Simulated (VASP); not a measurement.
Wanted: the native input for a VASP 6.6.1 run.

- Task: relaxation of the atoms
- Functional: PBE
- Potentials or basis: VASP PAW PBE potentials, release 64 (Bi_d, B, N)
- Cutoff: 520 eV
- k mesh: 3 × 3 × 3
- Occupations: fermi-dirac, width 0.01 eV
- Spin: no spin polarisation
- Dipole correction: no
- Further INCAR settings: LREAL = Auto; ALGO = Normal; EDIFF = 1e-06; IBRION = 2; EDIFFG = -0.03; NSW = 60

The structure of BiB26N27 (a cell with a defect) lies in POSCAR:

```
BiB26N27
1.0
    0.0000000000      5.4390030000      5.4390030000
    5.4390030000      0.0000000000      5.4390030000
    5.4390030000      5.4390030000      0.0000000000
Bi B N
1 26 27
Direct
    0.0000000000      0.0000000000      0.0000000000
    0.0000000000      0.0000000000      0.3333333333
    0.0000000000      0.0000000000      0.6666666667
    0.0000000000      0.3333333333      0.0000000000
    0.0000000000      0.3333333333      0.3333333333
    0.0000000000      0.3333333333      0.6666666667
    0.0000000000      0.6666666667      0.0000000000
    0.0000000000      0.6666666667      0.3333333333
    0.0000000000      0.6666666667      0.6666666667
    0.3333333333      0.0000000000      0.0000000000
    0.3333333333      0.0000000000      0.3333333333
    0.3333333333      0.0000000000      0.6666666667
    0.3333333333      0.3333333333      0.0000000000
    0.3333333333      0.3333333333      0.3333333333
    0.3333333333      0.3333333333      0.6666666667
    0.3333333333      0.6666666667      0.0000000000
    0.3333333333      0.6666666667      0.3333333333
    0.3333333333      0.6666666667      0.6666666667
    0.6666666667      0.0000000000      0.0000000000
    0.6666666667      0.0000000000      0.3333333333
    0.6666666667      0.0000000000      0.6666666667
    0.6666666667      0.3333333333      0.0000000000
    0.6666666667      0.3333333333      0.3333333333
    0.6666666667      0.3333333333      0.6666666667
    0.6666666667      0.6666666667      0.0000000000
    0.6666666667      0.6666666667      0.3333333333
    0.6666666667      0.6666666667      0.6666666667
    0.0833333333      0.0833333333      0.0833333333
    0.0833333333      0.0833333333      0.4166666667
    0.0833333333      0.0833333333      0.7500000000
    0.0833333333      0.4166666667      0.0833333333
    0.0833333333      0.4166666667      0.4166666667
    0.0833333333      0.4166666667      0.7500000000
    0.0833333333      0.7500000000      0.0833333333
    0.0833333333      0.7500000000      0.4166666667
    0.0833333333      0.7500000000      0.7500000000
    0.4166666667      0.0833333333      0.0833333333
    0.4166666667      0.0833333333      0.4166666667
    0.4166666667      0.0833333333      0.7500000000
    0.4166666667      0.4166666667      0.0833333333
    0.4166666667      0.4166666667      0.4166666667
    0.4166666667      0.4166666667      0.7500000000
    0.4166666667      0.7500000000      0.0833333333
    0.4166666667      0.7500000000      0.4166666667
    0.4166666667      0.7500000000      0.7500000000
    0.7500000000      0.0833333333      0.0833333333
    0.7500000000      0.0833333333      0.4166666667
    0.7500000000      0.0833333333      0.7500000000
    0.7500000000      0.4166666667      0.0833333333
    0.7500000000      0.4166666667      0.4166666667
    0.7500000000      0.4166666667      0.7500000000
    0.7500000000      0.7500000000      0.0833333333
    0.7500000000      0.7500000000      0.4166666667
    0.7500000000      0.7500000000      0.7500000000
```

These files were run (other wordings do the same):

INCAR

```
SYSTEM = BiB26N27
PREC = Accurate
ENCUT = 520
EDIFF = 1E-6
ISMEAR = -1
SIGMA = 0.01
LREAL = Auto
LASPH = .True.
NELM = 100
ALGO = Normal
ISIF = 2
LWAVE = .False.
LCHARG = .False.
GGA = PE
IBRION = 2
NSW = 60
EDIFFG = -0.03
LUSENCCL = .False.
```

KPOINTS

```
regular mesh
0
Gamma
  3 3 3
  0 0 0
```

Potentials or basis: VASP PAW PBE potentials, release 64 (Bi_d, B, N).

Command:

```sh
$ cat potpaw_PBE.64/Bi_d/POTCAR potpaw_PBE.64/B/POTCAR potpaw_PBE.64/N/POTCAR > POTCAR
$ mpirun -np 1 vasp_std > vasp.out
```

Results of the run:

- Pressure after relaxing: 27.1 GPa
- Largest force after relaxing: 0.025 eV/Å
- Band gap on the k mesh: 0.43 eV

Caveat: spin-orbit coupling is left out, which moves the levels of the heavy elements.

Run time: 10 min on 1 × NVIDIA H100 80GB with 1 thread of AMD EPYC 7R13 Processor (Zen 3), with other jobs on the host, peak memory 1.5 GiB.
